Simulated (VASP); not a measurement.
A run of VASP 6.6.1:

The input INCAR:

```
SYSTEM = CdSe
ALGO = Normal
DIPOL = 0.5 0.5 0.333
EDIFF = 1E-6
ENCUT = 400
GGA = PE
GGA_COMPAT = .FALSE.
IDIPOL = 3
ISIF = 2
ISMEAR = -1
LASPH = .TRUE.
LCHARG = .TRUE.
LDIPOL = .TRUE.
LELF = .TRUE.
LREAL = .FALSE.
LVACPOTAV = .TRUE.
LVHAR = .TRUE.
LWAVE = .FALSE.
NBANDS = 16
NELM = 120
NELMDL = -8
PREC = Accurate
SIGMA = 0.02
```

File KPOINTS:

```
k-points
0
G
  6 6 1
  0 0 0
```

File POSCAR:

```
CdSe
1.0
    4.4131051849      0.0000000000      0.0000000000
   -2.2065525924      3.8600798117      0.0000000000
    0.0000000000      0.0000000000     24.6000000000
Cd Se
1 1
Direct
    0.3340743222      0.6681486444      0.3333262983
    0.6659256778      0.3318513556      0.3333403683
```

Potentials or basis: VASP PAW PBE potentials, release 64 (Cd, Se).

Launch:

```console
$ cat potpaw_PBE.64/Cd/POTCAR potpaw_PBE.64/Se/POTCAR > POTCAR
$ mpirun -np 1 vasp_std > vasp.out
```

Hardware: 1 thread of Intel Xeon 8481C (shared host).

Task: Estimate the wall time of this run.

Result: Run time: 3.2 min on 1 thread of Intel Xeon 8481C, with other jobs on the host, peak memory 0.39 GiB. Counts: scf iterations 23, k points 13.
